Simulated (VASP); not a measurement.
# TaGaCoPd (P1) in VASP: single point with r2SCAN+U

Aim: the single point of TaGaCoPd with r2SCAN+U.

All numbers are computed with VASP 6.6.1; they aren't measurements. Logs are shortened: lines on timing, memory, paths and dates and some standing lists are left out, and cuts for length are marked.

### 1 The cell of the first run

The typed cell holds 4 atoms: a = 4.271 Å, b = 4.291 Å, c = 4.169 Å, α = 62.91°, β = 62.21°, γ = 59.40°.

### 2 Single point, r2SCAN+U

The input, POSCAR:

```
TaGaCoPd
1.0
   -0.0510480000      2.9347680000      3.1021660000
    2.9355810000     -0.0774860000      3.1286050000
    2.9345470000      2.9601730000     -0.0764520000
Co Pd Ga Ta
1 1 1 1
Direct
    0.2587310000      0.2515960000      0.2524690000
    0.7524860000      0.7739700000      0.7256260000
    0.9648380000      0.0286170000      0.9949430000
    0.4856800000      0.4875140000      0.5050690000
```

The input, INCAR.step1:

```
PREC = Accurate
ENCUT = 580
ISMEAR = -1
SIGMA = 0.0137
LREAL = F
LASPH = T
NELM = 200
LMAXMIX = 4
LDAU = T
LDAUTYPE = 2
LDAUL = 2 -1 -1 -1
LDAUU = 4.87 0 0 0
LDAUJ = 0 0 0 0
NBANDS = 38
GGA = PE
ALGO = Normal
EDIFF = 1E-5
LWAVE = T
LCHARG = F
GGA_COMPAT = F
```

The input, INCAR.step2:

```
PREC = Accurate
ENCUT = 580
EDIFF = 1E-6
ISMEAR = -1
SIGMA = 0.0137
LREAL = F
LASPH = T
NELM = 200
ALGO = Normal
ISIF = 2
LWAVE = F
LCHARG = F
LMAXMIX = 4
LDAU = T
LDAUTYPE = 2
LDAUL = 2 -1 -1 -1
LDAUU = 4.87 0 0 0
LDAUJ = 0 0 0 0
LDAUPRINT = 1
METAGGA = R2SCAN
LMIXTAU = T
NBANDS = 38
ISTART = 1
GGA_COMPAT = F
```

The input, KPOINTS:

```
Automatic mesh
0
Gamma
  5 5 5
  0.5 0.5 0.5
```

Potentials or basis: VASP PAW PBE potentials, release 64 (Co_sv, Pd_sv_GW, Ga_d, Ta_sv_GW).

Launch:

```bash
$ cat potpaw_PBE.64/Co_sv/POTCAR potpaw_PBE.64/Pd_sv_GW/POTCAR potpaw_PBE.64/Ga_d/POTCAR potpaw_PBE.64/Ta_sv_GW/POTCAR > POTCAR
$ cp INCAR.step1 INCAR
$ mpirun -np 1 vasp_std > vasp.out
$ cp INCAR.step2 INCAR
$ mpirun -np 1 vasp_std > vasp.out
```

OUTCAR:

```text
PREC = Accurate
   ENCUT = 580
   EDIFF = 1E-6
   ISMEAR = -1
   LREAL = F
   LASPH = T
   NELM = 200
   ISIF = 2
   METAGGA = R2SCAN
   ISTART = 1

 ion  position               nearest neighbor table
   1  0.259  0.252  0.252-   4 2.45   3 2.48   3 2.64   4 2.64   3 2.66   4 2.71   4 2.71
   2  0.752  0.774  0.726-   3 2.52   4 2.53   4 2.57   3 2.59   3 2.65   4 2.66   3 2.76   4 2.78

   3  0.965  0.029  0.995-   1 2.48   2 2.52   2 2.59   1 2.64   2 2.65   1 2.66   2 2.76   4 2.87
                             4 2.89   4 3.06   4 3.08   4 3.09
   4  0.486  0.488  0.505-   1 2.45   2 2.53   2 2.57   1 2.64   2 2.66   1 2.71   1 2.71   2 2.78
                             3 2.87   3 2.89   3 3.06   3 3.08   3 3.09

  Warning from LATTYP: Got some problem with cell dimensions!
  Tried to take original basis but could not verify dimensions!
  LATTYP: Found a triclinic cell.
 ALAT       =     4.2419719430
 B/A-ratio  =     1.3959583714
 C/A-ratio  =     1.0409907775
 COS(alpha) =     0.0001542048
 COS(beta)  =     0.4931701348
 COS(gamma) =     0.7102066371

  Lattice vectors:

 A1 = (   2.9866290000,  -3.0122540000,   0.0264390000)
 A2 = (   5.9211760000,  -0.0520810000,  -0.0500130000)
 A3 = (   0.0010340000,  -3.0376590000,   3.2050570000)

Analysis of symmetry for initial positions (statically):
=====================================================================
 Subroutine PRICEL returns:
 Original cell was already a primitive cell.

 Routine SETGRP: Setting up the symmetry group for a
 triclinic supercell.

 Subroutine GETGRP returns: Found  1 space group operations
 (whereof  1 operations were pure point group operations)
 out of a pool of  2 trial point group operations.

The static configuration has the point symmetry C_1 .

Analysis of symmetry for dynamics (positions and initial velocities):
=====================================================================
 Subroutine PRICEL returns:
 Original cell was already a primitive cell.

 Routine SETGRP: Setting up the symmetry group for a
 triclinic supercell.

 Subroutine GETGRP returns: Found  1 space group operations
 (whereof  1 operations were pure point group operations)
 out of a pool of  2 trial point group operations.

The dynamic configuration has the point symmetry C_1 .

 Subroutine INISYM returns: Found  1 space group operations
 (whereof  1 operations are pure point group operations),
 and found     1 'primitive' translations

----------------------------------------------------------------------------------------

                                     Primitive cell

  volume of cell :      55.7380

  direct lattice vectors                    reciprocal lattice vectors
    -0.051048000  2.934768000  3.102166000    -0.166049840  0.168744256  0.159984426
     2.935581000 -0.077486000  3.128605000     0.168777401 -0.163255717  0.157223502
     2.934547000  2.960173000 -0.076452000     0.169042702  0.166248637 -0.154495887

  length of vectors
     4.270702870  4.290898406  4.168936938     0.285730974  0.282590640  0.282989440

  position of ions in fractional coordinates (direct lattice)
     0.258731000  0.251596000  0.252469000
     0.752486000  0.773970000  0.725626000
     0.964838000  0.028617000  0.994943000
     0.485680000  0.487514000  0.505069000

  ion indices of the primitive-cell ions
   primitive index   ion index
                 1           1
                 2           2
                 3           3
                 4           4

----------------------------------------------------------------------------------------

 KPOINTS: Automatic mesh

Automatic generation of k-mesh.
 Grid dimensions read from file:
 generate k-points for:    5    5    5

 Generating k-lattice:

  Cartesian coordinates                     Fractional coordinates (reciprocal lattice)
    -0.033209968  0.033748851  0.031996885     0.200000000  0.000000000  0.000000000
     0.033755480 -0.032651143  0.031444700     0.000000000  0.200000000  0.000000000
     0.033808540  0.033249727 -0.030899177     0.000000000 -0.000000000  0.200000000

  Length of vectors
     0.057146195  0.056518128  0.056597888

  Shift w.r.t. Gamma in fractional coordinates (k-lattice)
     0.500000000  0.500000000  0.500000000

 Subroutine IBZKPT returns following result:
 ===========================================

 Found     63 irreducible k-points:

 Following reciprocal coordinates:
            Coordinates               Weight
  0.100000  0.100000  0.100000      2.000000
  0.300000  0.100000  0.100000      2.000000
  0.500000  0.100000  0.100000      2.000000
 -0.300000  0.100000  0.100000      2.000000
 -0.100000  0.100000  0.100000      2.000000
  0.100000  0.300000  0.100000      2.000000
[... 16 lines left out ...]
  0.500000 -0.100000  0.100000      2.000000
 -0.300000 -0.100000  0.100000      2.000000
 [... further k-points ...]
   k-points           NKPTS =     63   k-points in BZ     NKDIM =     63   number of bands    NBANDS=     38
   number of dos      NEDOS =    301   number of ions     NIONS =      4
   total plane-waves  NPLWV =  46656
   dimension x,y,z NGX =    36 NGY =   36 NGZ =   36
   dimension x,y,z NGXF=    72 NGYF=   72 NGZF=   72
   ions per type =               1   1   1   1
   NGX,Y,Z   is equivalent  to a cutoff of  14.01, 13.95, 14.36 a.u.
   NGXF,Y,Z  is equivalent  to a cutoff of  28.03, 27.90, 28.71 a.u.
 SYSTEM =  unknown system
   PREC   = accura    normal or accurate (medium, high low for compatibility)
   ISTART =      1    job   : 0-new  1-cont  2-samecut
   ICHARG =      0    charge: 1-file 2-atom 10-const
   ISPIN  =      1    spin polarized calculation?
   LNONCOLLINEAR =      F non collinear calculations
   LSORBIT =      F    spin-orbit coupling
   LASPH  =      T    aspherical Exc in radial PAW
   ENCUT  =  580.0 eV  42.63 Ry    6.53 a.u.   8.39  8.43  8.19*2*pi/ulx,y,z
   NELM   =    200;   NELMIN=  2; NELMDL=  0     # of ELM steps
   EDIFF  = 0.1E-05   stopping-criterion for ELM
   LREAL  =      F    real-space projection
[... 7 lines left out ...]
   TEBEG  =    0.0;   TEEND  =   0.0 temperature during run
   PSTRESS=    0.0 pullay stress
   NELECT =      61.0000    total number of electrons
   NUPDOWN=      -1.0000    fix difference up-down
   EMIN   =  10.00;   EMAX   =-10.00  energy-range for DOS
   EFERMI =   0.00;   METHOD = LEGACY
   ISMEAR =    -1;   SIGMA  =   0.01  broadening in eV -4-tet -1-fermi 0-gaus
   EFERMI_NEDOS =   21; number of points for ismear=-14 and -15
   IALGO  =     38    algorithm
   IMIX   =      4    mixing-type and parameters
     AMIX     =   0.40;   BMIX     =  1.00
     AMIX_MAG =   1.60;   BMIX_MAG =  1.00
  volume/ion in A,a.u.               =      13.93        94.03
  Fermi-wavevector in a.u.,A,eV,Ry     =   1.687075  3.188109 38.725183  2.846221
  Thomas-Fermi vector in A             =   2.769625
   LORBIT       =      0    0 simple, 1 ext, 2 COOP (PROOUT), +10 PAW based schemes
 LDA+U is selected, type is set to LDAUTYPE =  2
   angular momentum for each species LDAUL =     2   -1   -1   -1
   U (eV)           for each species LDAUU =   4.9  0.0  0.0  0.0
   J (eV)           for each species LDAUJ =   0.0  0.0  0.0  0.0
   METAGGA = R2SCAN    functional components
   LHFCALC =     F    Hartree Fock is set to
   AEXX    =    0.0000 exact exchange contribution
   IVDW    =     0    specifies the selected vdW correction
   LEPSILON=     F    determine dielectric tensor
   LRPA    =     F    only Hartree local field effects (RPA)
 non-spin polarized calculation
  energy-cutoff  :      580.00
  volume of cell :       55.74
 maximum number of plane-waves:      1786
 NGX is ok and might be reduce to    36
   NGX = 17   NGY = 17   NGZ = 17

atom =   1  type =  1  l = 2

 onsite density matrix

spin component  1

  0.7843 -0.0018  0.0106  0.0030  0.0007
 -0.0018  0.7144 -0.0119  0.0029  0.0073
  0.0106 -0.0119  0.7834 -0.0083  0.0319
  0.0030  0.0029 -0.0083  0.7306  0.0187
  0.0007  0.0073  0.0319  0.0187  0.4891

spin component  2

  0.7843 -0.0018  0.0106  0.0030  0.0007
 -0.0018  0.7144 -0.0119  0.0029  0.0073
  0.0106 -0.0119  0.7834 -0.0083  0.0319
  0.0030  0.0029 -0.0083  0.7306  0.0187
  0.0007  0.0073  0.0319  0.0187  0.4891

 occupancies and eigenvectors

  o =  0.4839  v = -0.0022  0.0358  0.1092  0.0785 -0.9903  0.0000  0.0000  0.0000  0.0000  0.0000      0.0000  0.0000  0.0000  0.0000  0.0000  0.0000  0.0000  0.0000  0.0000  0.0000
  o =  0.4839  v =  0.0000  0.0000  0.0000  0.0000  0.0000 -0.0022  0.0358  0.1092  0.0785 -0.9903      0.0000  0.0000  0.0000  0.0000  0.0000  0.0000  0.0000  0.0000  0.0000  0.0000
  o =  0.7127  v = -0.0117 -0.9807 -0.1288  0.1419 -0.0383  0.0000  0.0000  0.0000  0.0000  0.0000      0.0000  0.0000  0.0000  0.0000  0.0000  0.0000  0.0000  0.0000  0.0000  0.0000
  o =  0.7127  v =  0.0000  0.0000  0.0000  0.0000  0.0000 -0.0117 -0.9807 -0.1288  0.1419 -0.0383      0.0000  0.0000  0.0000  0.0000  0.0000  0.0000  0.0000  0.0000  0.0000  0.0000
  o =  0.7314  v =  0.0000  0.0000  0.0000  0.0000  0.0000  0.0800 -0.1199 -0.1396 -0.9748 -0.0971      0.0000  0.0000  0.0000  0.0000  0.0000  0.0000  0.0000  0.0000  0.0000  0.0000
  o =  0.7314  v =  0.0800 -0.1199 -0.1396 -0.9748 -0.0971  0.0000  0.0000  0.0000  0.0000  0.0000      0.0000  0.0000  0.0000  0.0000  0.0000  0.0000  0.0000  0.0000  0.0000  0.0000
  o =  0.7763  v =  0.0000  0.0000  0.0000  0.0000  0.0000 -0.7770 -0.0929  0.6034 -0.1441  0.0534      0.0000  0.0000  0.0000  0.0000  0.0000  0.0000  0.0000  0.0000  0.0000  0.0000
  o =  0.7763  v = -0.7770 -0.0929  0.6034 -0.1441  0.0534  0.0000  0.0000  0.0000  0.0000  0.0000      0.0000  0.0000  0.0000  0.0000  0.0000  0.0000  0.0000  0.0000  0.0000  0.0000
  o =  0.7976  v = -0.6243  0.1185 -0.7668  0.0515 -0.0748  0.0000  0.0000  0.0000  0.0000  0.0000      0.0000  0.0000  0.0000  0.0000  0.0000  0.0000  0.0000  0.0000  0.0000  0.0000
  o =  0.7976  v =  0.0000  0.0000  0.0000  0.0000  0.0000 -0.6243  0.1185 -0.7668  0.0515 -0.0748      0.0000  0.0000  0.0000  0.0000  0.0000  0.0000  0.0000  0.0000  0.0000  0.0000

 number of electron      61.0000004 magnetization

 Free energy of the ion-electron system (eV)
  ---------------------------------------------------
  ext. energy  EPLUGINS =         0.00000000
  ---------------------------------------------------
  free energy    TOTEN  =       -92.79611071 eV

  energy without entropy =      -92.79352588  energy(sigma->0) =      -92.79481829

 E-fermi :  10.9057     XC(G=0): -14.6315

 val. band max:       10.9006221521   @ k =   0.5000  -0.1000   0.1000
 cond. band min:      10.9093186924   @ k =  -0.1000   0.1000   0.1000
 fundamental gap:      0.0086965404
 Fermi energy:        10.9056858643

 k-point     1 :       0.1000    0.1000    0.1000
  band No.  band energies     occupation
      1     -86.6619      2.00000
      2     -77.3133      2.00000
      3     -59.9472      2.00000
      4     -48.8869      2.00000
      5     -48.7101      2.00000
      6     -48.1613      2.00000
[... 30 lines left out ...]
     37      16.1870      0.00000
     38      18.3436      0.00000

 k-point     2 :       0.3000    0.1000    0.1000
  band No.  band energies     occupation
      1     -86.6618      2.00000
      2     -77.3132      2.00000
      3     -59.9476      2.00000
      4     -48.8870      2.00000
      5     -48.7096      2.00000
      6     -48.1610      2.00000
[... 30 lines left out ...]
     37      16.3685      0.00000
     38      17.9464      0.00000

 k-point     3 :       0.5000    0.1000    0.1000
  band No.  band energies     occupation
      1     -86.6618      2.00000
      2     -77.3132      2.00000
      3     -59.9481      2.00000
      4     -48.8869      2.00000
      5     -48.7098      2.00000
      6     -48.1609      2.00000
[... 30 lines left out ...]
     37      16.0792      0.00000
[... 781 lines left out ...]
 k-point    23 :       0.5000   -0.1000    0.1000
  band No.  band energies     occupation
      1     -86.6618      2.00000
      2     -77.3131      2.00000
      3     -59.9482      2.00000
      4     -48.8869      2.00000
      5     -48.7096      2.00000
      6     -48.1610      2.00000
[... 30 lines left out ...]
     37      16.2181      0.00000
     38      19.0988      0.00000

 k-point    24 :      -0.3000   -0.1000    0.1000
  band No.  band energies     occupation
      1     -86.6618      2.00000
      2     -77.3132      2.00000
      3     -59.9478      2.00000
      4     -48.8866      2.00000
      5     -48.7096      2.00000
      6     -48.1608      2.00000
[... 30 lines left out ...]
     37      16.7989      0.00000
     38      17.9627      0.00000

 [... further k-points ...]
[... 5 lines left out ...]
  --------------------------------------------------------------------------------------
  -------------------------------------------------------------------------------------
  Total        0.8193915      1.5911288      2.3625803     -0.6701243      0.9935562      1.4545378
  in kB       23.5532347     45.7366604     67.9118687    -19.2625814     28.5595621     41.8103804
  external PRESSURE =      45.7339213 kB  Pullay stress =       0.0000000 kB

 VOLUME and BASIS-vectors are now :
 -----------------------------------------------------------------------------
  energy-cutoff  :      580.00
  volume of cell :       55.74
      direct lattice vectors                 reciprocal lattice vectors
    -0.051048000  2.934768000  3.102166000    -0.166049840  0.168744256  0.159984426
     2.935581000 -0.077486000  3.128605000     0.168777401 -0.163255717  0.157223502
     2.934547000  2.960173000 -0.076452000     0.169042702  0.166248637 -0.154495887

 POSITION                                       TOTAL-FORCE (eV/Angst)
 -----------------------------------------------------------------------------------
      1.46625      1.48717      1.57047        -0.107972     -0.416076     -0.454083
      4.36302      4.29638      4.70031         0.047458      0.133485     -1.050988
      2.95446      5.77456      3.00655        -0.387493      0.694282      0.472072
      2.88849      2.88267      2.99329         0.448008     -0.411691      1.032999
 -----------------------------------------------------------------------------------
    total drift:                                0.010964      0.001230     -0.003649

  FREE ENERGIE OF THE ION-ELECTRON SYSTEM (eV)
  ---------------------------------------------------
  free  energy   TOTEN  =       -92.7961107078 eV

  energy  without entropy=      -92.7935258767  energy(sigma->0) =      -92.79481829
```

Run time: 16 min. Hardware: 1 thread of Intel Xeon Platinum 8488C (Sapphire Rapids), shared host; peak memory 0.39 GiB.

What came out:

```
Free energy            : -92.7961 eV
Pressure               : 4.6 GPa
Largest force          : 1.199 eV/Å
Band gap on the k mesh : zero (an odd number of electrons rules out a gap without spin polarisation)
```

Forces in eV/Å, atoms in the order of the input:
```
Co  -0.108 -0.416 -0.454
Pd   0.047  0.133 -1.051
Ga  -0.387  0.694  0.472
Ta   0.448 -0.412  1.033
```

Levels at points of the mesh, in eV from the Fermi level:
```csv
k point,band 26,band 27,band 28,band 29,band 30,band 31,band 32,band 33,band 34,band 35
"(0.50, 0.50, 0.50)",-2.80,-2.62,-2.40,-2.18,-0.50,0.21,1.72,1.79,1.90,2.94
```

Eigenvalues of the final occupation matrices:
```tsv
site	spin	trace	eigenvalues
site 1 d	1	3.50	0.48 0.71 0.73 0.78 0.80
site 1 d	2	3.50	0.48 0.71 0.73 0.78 0.80
```

Caveat: the cell stands under pressure; the PAW data sets were made with another functional, which shifts forces and pressure a little; spin-orbit coupling is left out, which moves the levels of the heavy elements; the run has no spin polarisation; U without spin polarisation on a metal has little footing; the U is typed as a test and isn't derived for this compound. Spin polarisation is off, so any magnetic state and its effect on volume and gap are missing.
